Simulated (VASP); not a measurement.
# SiGe (P1) in VASP: single point with PBEsol

Aim: the single point of SiGe with PBEsol.

Everything below comes from runs of VASP 6.6.1. Logs are shortened: lines on timing, memory, paths and dates and some standing lists are left out, and cuts for length are marked.

## (1) The cell of the first run

The typed cell holds 16 atoms: a = 7.372 Å, b = 7.372 Å, c = 6.131 Å, α = 90.00°, β = 90.00°, γ = 120.00°.

## (2) Single point, PBEsol

INCAR

```
  ALGO = Normal
  EDIFF = 1E-6
  ENCUT = 410
  GGA = PS
  GGA_COMPAT = False
  ISIF = 2
  ISMEAR = -1
  LASPH = True
  LCHARG = False
  LREAL = False
  LWAVE = False
  NBANDS = 86
  NELM = 120
  PREC = Accurate
  SIGMA = 0.02
```

KPOINTS

```
k-points
0
Gamma
  3 3 3
```

POSCAR

```
SiGe
1.0
    7.3724875181     -0.0000000001      0.0000000000
   -3.6862437590      6.3847614798      0.0000000000
    0.0000000000      0.0000000000      6.1306785651
Ge Si
8 8
Direct
    0.0054593502      0.0042693842      0.0012315113
   -0.0022514414      0.0006232026      0.4998534775
   -0.0066343790      0.4964810369     -0.0034226228
   -0.0130757058      0.4851487420      0.4987395714
    0.5072609255      0.0028749704     -0.0011150479
    0.5071806060      0.0084025065      0.4994455292
    0.4942097518      0.4996349527     -0.0097801572
    0.5111077902      0.5020041877      0.5060741592
    0.1608182956      0.3302350458      0.2425065976
    0.3305827079      0.1625185222      0.7666449888
    0.1715915299      0.8347636818      0.2586240631
    0.3240512411      0.6694016705      0.7537098791
    0.6660466547      0.3355943690      0.2416009883
    0.8347095141      0.1698263911      0.7515804248
    0.6745371408      0.8327221020      0.2504517214
    0.8292398438      0.6663890286      0.7580878610
```

Potentials or basis: VASP PAW PBE potentials, release 64 (Ge_d, Si).

The run is started by

```sh
cat potpaw_PBE.64/Ge_d/POTCAR potpaw_PBE.64/Si/POTCAR > POTCAR
mpirun -np 1 vasp_std > vasp.out
```

OUTCAR:

```text
EDIFF = 1E-6
   ENCUT = 410
   GGA = PS
   ISIF = 2
   ISMEAR = -1
   LASPH = True
   LREAL = False
   NELM = 120
   PREC = Accurate

 ion  position               nearest neighbor table
   1  0.005  0.004  0.001-  10 2.53   9 2.55  15 2.61  16 2.62  14 2.64  11 2.66
   2  0.998  0.001  0.500-  15 2.57  14 2.62  11 2.63   9 2.63  16 2.66  10 2.68
   3  0.993  0.496  0.997-  14 2.57  13 2.57  12 2.58  16 2.59   9 2.61  11 2.69
   4  0.987  0.485  0.499-  14 2.54  13 2.59   9 2.62  12 2.66  11 2.67  16 2.69
   5  0.507  0.003  0.999-  10 2.58  14 2.58  13 2.59  12 2.61  15 2.65  11 2.67
   6  0.507  0.008  0.499-  14 2.60  11 2.60  13 2.62  12 2.67  15 2.67  10 2.67
[... 8 lines left out ...]
  15  0.675  0.833  0.250-   2 2.57   1 2.61   8 2.63   5 2.65   7 2.66   6 2.67
  16  0.829  0.666  0.758-   8 2.55   7 2.57   3 2.59   1 2.62   2 2.66   4 2.69

  LATTYP: Found a hexagonal cell.
 ALAT       =     7.3724875181
 C/A-ratio  =     0.8315617422

  Lattice vectors:

 A1 = (   7.3724875181,  -0.0000000001,   0.0000000000)
 A2 = (  -3.6862437590,   6.3847614798,   0.0000000000)
 A3 = (   0.0000000000,   0.0000000000,   6.1306785651)

Analysis of symmetry for initial positions (statically):
=====================================================================
 Subroutine PRICEL returns:
 Original cell was already a primitive cell.

 Routine SETGRP: Setting up the symmetry group for a
 hexagonal supercell.

 Subroutine GETGRP returns: Found  1 space group operations
 (whereof  1 operations were pure point group operations)
 out of a pool of 24 trial point group operations.

The static configuration has the point symmetry C_1 .

Analysis of symmetry for dynamics (positions and initial velocities):
=====================================================================
 Subroutine PRICEL returns:
 Original cell was already a primitive cell.

 Routine SETGRP: Setting up the symmetry group for a
 hexagonal supercell.

 Subroutine GETGRP returns: Found  1 space group operations
 (whereof  1 operations were pure point group operations)
 out of a pool of 24 trial point group operations.

The dynamic configuration has the point symmetry C_1 .

 Subroutine INISYM returns: Found  1 space group operations
 (whereof  1 operations are pure point group operations),
 and found     1 'primitive' translations

----------------------------------------------------------------------------------------

                                     Primitive cell

  volume of cell :     288.5807

  direct lattice vectors                    reciprocal lattice vectors
     7.372487518 -0.000000000  0.000000000     0.135639429  0.078311461  0.000000000
    -3.686243759  6.384761480  0.000000000     0.000000000  0.156622922  0.000000000
     0.000000000  0.000000000  6.130678565     0.000000000  0.000000000  0.163114081

  length of vectors
     7.372487518  7.372487518  6.130678565     0.156622922  0.156622922  0.163114081

  position of ions in fractional coordinates (direct lattice)
     0.005459350  0.004269384  0.001231511
     0.997748559  0.000623203  0.499853477
     0.993365621  0.496481037  0.996577377
     0.986924294  0.485148742  0.498739571
     0.507260925  0.002874970  0.998884952
     0.507180606  0.008402506  0.499445529
[... 8 lines left out ...]
     0.674537141  0.832722102  0.250451721
     0.829239844  0.666389029  0.758087861

  ion indices of the primitive-cell ions
   primitive index   ion index
                 1           1
                 2           2
                 3           3
                 4           4
                 5           5
                 6           6
[... 8 lines left out ...]
                15          15
                16          16

----------------------------------------------------------------------------------------

 KPOINTS: k-points

Automatic generation of k-mesh.
 Grid dimensions read from file:
 generate k-points for:    3    3    3

 Generating k-lattice:

  Cartesian coordinates                     Fractional coordinates (reciprocal lattice)
     0.045213143  0.026103820  0.000000000     0.333333333  0.000000000  0.000000000
     0.000000000  0.052207641  0.000000000    -0.000000000  0.333333333  0.000000000
     0.000000000  0.000000000  0.054371360     0.000000000  0.000000000  0.333333333

  Length of vectors
     0.052207641  0.052207641  0.054371360

  Shift w.r.t. Gamma in fractional coordinates (k-lattice)
     0.000000000  0.000000000  0.000000000

 Subroutine IBZKPT returns following result:
 ===========================================

 Found     14 irreducible k-points:

 Following reciprocal coordinates:
            Coordinates               Weight
  0.000000  0.000000  0.000000      1.000000
  0.333333  0.000000  0.000000      2.000000
  0.000000  0.333333  0.000000      2.000000
 -0.333333  0.333333  0.000000      2.000000
  0.333333  0.333333  0.000000      2.000000
  0.000000  0.000000  0.333333      2.000000
  0.333333  0.000000  0.333333      2.000000
  0.000000  0.333333  0.333333      2.000000
 -0.333333  0.333333  0.333333      2.000000
 -0.333333  0.000000  0.333333      2.000000
  0.000000 -0.333333  0.333333      2.000000
  0.333333 -0.333333  0.333333      2.000000
  0.333333  0.333333  0.333333      2.000000
 -0.333333 -0.333333  0.333333      2.000000
   k-points           NKPTS =     14   k-points in BZ     NKDIM =     14   number of bands    NBANDS=     86
   number of dos      NEDOS =    301   number of ions     NIONS =     16
   total plane-waves  NPLWV = 100000
   dimension x,y,z NGX =    50 NGY =   50 NGZ =   40
   dimension x,y,z NGXF=   100 NGYF=  100 NGZF=   80
   ions per type =               8   8
   NGX,Y,Z   is equivalent  to a cutoff of  11.27, 11.27, 10.85 a.u.
   NGXF,Y,Z  is equivalent  to a cutoff of  22.55, 22.55, 21.69 a.u.
 SYSTEM =  unknown system
   PREC   = accura    normal or accurate (medium, high low for compatibility)
   ISTART =      0    job   : 0-new  1-cont  2-samecut
   ICHARG =      2    charge: 1-file 2-atom 10-const
   ISPIN  =      1    spin polarized calculation?
   LNONCOLLINEAR =      F non collinear calculations
   LSORBIT =      F    spin-orbit coupling
   LASPH  =      T    aspherical Exc in radial PAW
   ENCUT  =  410.0 eV  30.13 Ry    5.49 a.u.  12.17 12.17 10.12*2*pi/ulx,y,z
   NELM   =    120;   NELMIN=  2; NELMDL= -5     # of ELM steps
   EDIFF  = 0.1E-05   stopping-criterion for ELM
   LREAL  =      F    real-space projection
   EDIFFG = 0.1E-04   stopping-criterion for IOM
   NSW    =      0    number of steps for IOM
   IBRION =     -1    ionic relax: 0-MD 1-quasi-New 2-CG
   NFREE  =      0    steps in history (QN), initial steepest desc. (CG)
   ISIF   =      2    stress and relaxation
   ISYM   =      2    0-nonsym 1-usesym 2-fastsym
   POTIM  = 0.5000    time-step for ionic-motion
   TEBEG  =    0.0;   TEEND  =   0.0 temperature during run
   PSTRESS=    0.0 pullay stress
   NELECT =     144.0000    total number of electrons
   NUPDOWN=      -1.0000    fix difference up-down
   EMIN   =  10.00;   EMAX   =-10.00  energy-range for DOS
   EFERMI =   0.00;   METHOD = LEGACY
   ISMEAR =    -1;   SIGMA  =   0.02  broadening in eV -4-tet -1-fermi 0-gaus
   EFERMI_NEDOS =   21; number of points for ismear=-14 and -15
   IALGO  =     38    algorithm
   IMIX   =      4    mixing-type and parameters
     AMIX     =   0.40;   BMIX     =  1.00
     AMIX_MAG =   1.60;   BMIX_MAG =  1.00
  volume/ion in A,a.u.               =      18.04       121.71
  Fermi-wavevector in a.u.,A,eV,Ry     =   1.298494  2.453798 22.940597  1.686086
  Thomas-Fermi vector in A             =   2.429819
   LORBIT       =      0    0 simple, 1 ext, 2 COOP (PROOUT), +10 PAW based schemes
   GGA     = PS    functional components
   LHFCALC =     F    Hartree Fock is set to
   AEXX    =    0.0000 exact exchange contribution
   IVDW    =     0    specifies the selected vdW correction
   LEPSILON=     F    determine dielectric tensor
   LRPA    =     F    only Hartree local field effects (RPA)
 non-spin polarized calculation
  energy-cutoff  :      410.00
  volume of cell :      288.58
 maximum number of plane-waves:      5443
 NGX is ok and might be reduce to    50
   NGX = 25   NGY = 25   NGZ = 21

 number of electron     143.9999968 magnetization

 Free energy of the ion-electron system (eV)
  ---------------------------------------------------
  ext. energy  EPLUGINS =         0.00000000
  ---------------------------------------------------
  free energy    TOTEN  =       -80.09065519 eV

  energy without entropy =      -80.08631558  energy(sigma->0) =      -80.08848538

 E-fermi :   6.9877     XC(G=0): -10.8929

 val. band max:        6.9708577701   @ k =   0.3333   0.3333   0.0000
 cond. band min:       7.0028635832   @ k =   0.0000   0.0000   0.3333
 fundamental gap:      0.0320058130
 Fermi energy:         6.9876553625

 k-point     1 :       0.0000    0.0000    0.0000
  band No.  band energies     occupation
      1     -17.5808      2.00000
      2     -17.5765      2.00000
      3     -17.5727      2.00000
      4     -17.5699      2.00000
      5     -17.5651      2.00000
      6     -17.5632      2.00000
[... 76 lines left out ...]
     83       9.9150      0.00000
     84       9.9376      0.00000

 k-point     2 :       0.3333    0.0000    0.0000
  band No.  band energies     occupation
      1     -17.5799      2.00000
      2     -17.5763      2.00000
      3     -17.5733      2.00000
      4     -17.5696      2.00000
      5     -17.5641      2.00000
      6     -17.5608      2.00000
[... 1033 lines left out ...]
     83      10.5563      0.00000
     84      10.6301      0.00000

 k-point    14 :      -0.3333   -0.3333    0.3333
  band No.  band energies     occupation
      1     -17.5624      2.00000
      2     -17.5598      2.00000
      3     -17.5562      2.00000
      4     -17.5547      2.00000
      5     -17.5539      2.00000
      6     -17.5527      2.00000
[... 76 lines left out ...]
     83      10.5828      0.00000
     84      10.6372      0.00000
 [bands above 84 left out]

------------------------ aborting loop because EDIFF is reached ----------------------------------------

  FORCE on cell =-STRESS in cart. coord.  units (eV):
  Direction    XX          YY          ZZ          XY          YZ          ZX
  --------------------------------------------------------------------------------------
  -------------------------------------------------------------------------------------
  Total       -1.3103191     -0.9866249     -4.1848521      0.8476270      0.0446465      0.0091527
  in kB       -7.2747889     -5.4776638    -23.2339698      4.7059585      0.2478738      0.0508149
  external PRESSURE =     -11.9954742 kB  Pullay stress =       0.0000000 kB

 VOLUME and BASIS-vectors are now :
 -----------------------------------------------------------------------------
  energy-cutoff  :      410.00
  volume of cell :      288.58
      direct lattice vectors                 reciprocal lattice vectors
     7.372487518 -0.000000000  0.000000000     0.135639429  0.078311461  0.000000000
    -3.686243759  6.384761480  0.000000000     0.000000000  0.156622922  0.000000000
     0.000000000  0.000000000  6.130678565     0.000000000  0.000000000  0.163114081

 POSITION                                       TOTAL-FORCE (eV/Angst)
 -----------------------------------------------------------------------------------
      0.02451      0.02726      0.00755        -0.048243     -0.242929     -0.005075
      7.35359      0.00398      3.06444         0.224440     -0.015636      0.179448
      5.49343      3.16991      6.10970         0.035939      0.297796      0.096261
      5.48771      3.09756      3.05761         0.143724      0.428338     -0.111297
      3.72918      0.01836      6.12384         0.002419     -0.218252      0.118848
      3.70821      0.05365      3.06194        -0.077800     -0.192964      0.017384
[... 8 lines left out ...]
      1.90340      5.31673      1.53544        -0.300119     -0.084044     -0.010907
      3.65709      4.25474      4.64759         0.243349      0.191892     -0.079028
 -----------------------------------------------------------------------------------
    total drift:                                0.001700      0.000960     -0.001497

  FREE ENERGIE OF THE ION-ELECTRON SYSTEM (eV)
  ---------------------------------------------------
  free  energy   TOTEN  =       -80.0906551892 eV

  energy  without entropy=      -80.0863155766  energy(sigma->0) =      -80.08848538
```

Wall time 4.3 min (1 thread of Intel Xeon Platinum 8259CL at 2.50GHz (Skylake/Cascade Lake), shared host); peak memory 0.4 GiB.

Results:

- Free energy: -80.0907 eV
- Pressure: -1.2 GPa
- Largest force: 0.491 eV/Å
- Band gap on the k mesh: zero (bands 72 and 73 overlap by 1.25 eV)

Forces on the atoms (eV/Å):
```
Ge  -0.048 -0.243 -0.005
Ge   0.224 -0.016  0.179
Ge   0.036  0.298  0.096
Ge   0.144  0.428 -0.111
Ge   0.002 -0.218  0.119
Ge  -0.078 -0.193  0.017
Ge  -0.180  0.096  0.287
Ge  -0.399 -0.118 -0.260
Si   0.224  0.249  0.268
Si   0.089  0.072 -0.422
Si  -0.079 -0.166 -0.026
Si   0.188 -0.008 -0.167
Si  -0.161 -0.029  0.101
Si   0.095 -0.260  0.014
Si  -0.300 -0.084 -0.011
Si   0.243  0.192 -0.079
```

Levels at points of the mesh, in eV from the Fermi level:
```csv
k point,band 70,band 71,band 72,band 73,band 74,band 75
"(0.00, 0.00, 0.00)",0.63,0.63,0.91,0.94,0.96,1.21
```

Caveat: the atoms stand as in a frame of molecular dynamics; the PAW data sets were made with another functional, which shifts forces and pressure a little.
